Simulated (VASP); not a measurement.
**CrSO: single point with r2SCAN**

System: CrSO, a slab with vacuum.

```
Cr O S
1.0
     2.92442    0.00000    0.00000
    -1.46221    2.53262    0.00000
     0.00000    0.00000   29.04411
Cr O S
1 1 1
Direct
  0.00000 0.00000 0.31764
  0.33333 0.66667 0.34805
  0.66667 0.33333 0.26393
```

```yaml
Program: VASP 6.6.1
Task: single point
Functional: r2SCAN
Potentials_or_basis: VASP PAW PBE potentials, release 64 (Cr_pv, O, S)
Cutoff: 520 eV
k_mesh: 12 × 12 × 1
Occupations: fermi-dirac, width 0.02 eV
Spin: no spin polarisation
```

- Largest force: 0.095 eV/Å
- Band gap on the k mesh: zero (filled and empty bands touch)

Forces on the atoms (eV/Å):
```
Cr   0.000  0.000 -0.095
O    0.000  0.000  0.077
S    0.000  0.000  0.018
```

Levels at points of the mesh, in eV from the Fermi level:
```tsv
k point	band 9	band 10	band 11	band 12	band 13	band 14	band 15	band 16
(0.00, 0.00, 0.00)	-3.80	-0.96	-0.96	0.01	0.01	0.41	2.19	3.46
(0.50, 0.00, 0.00)	-4.72	-3.74	-2.20	-0.62	0.24	0.40	2.19	2.86
```

It took 9.2 min on 1 thread of Oxide Virtual Turin-like Processor, on a shared host, peak memory 0.41 GiB.

Caveat: the PAW data sets were made with another functional, which shifts forces and pressure a little; the run has no spin polarisation; semilocal functionals often make such compounds metallic where correlation or magnetic order opens a gap, which also shifts bond lengths. With open d or f shells a metallic result of r2SCAN can be an artefact of self-interaction; +U or a hybrid may open a gap.
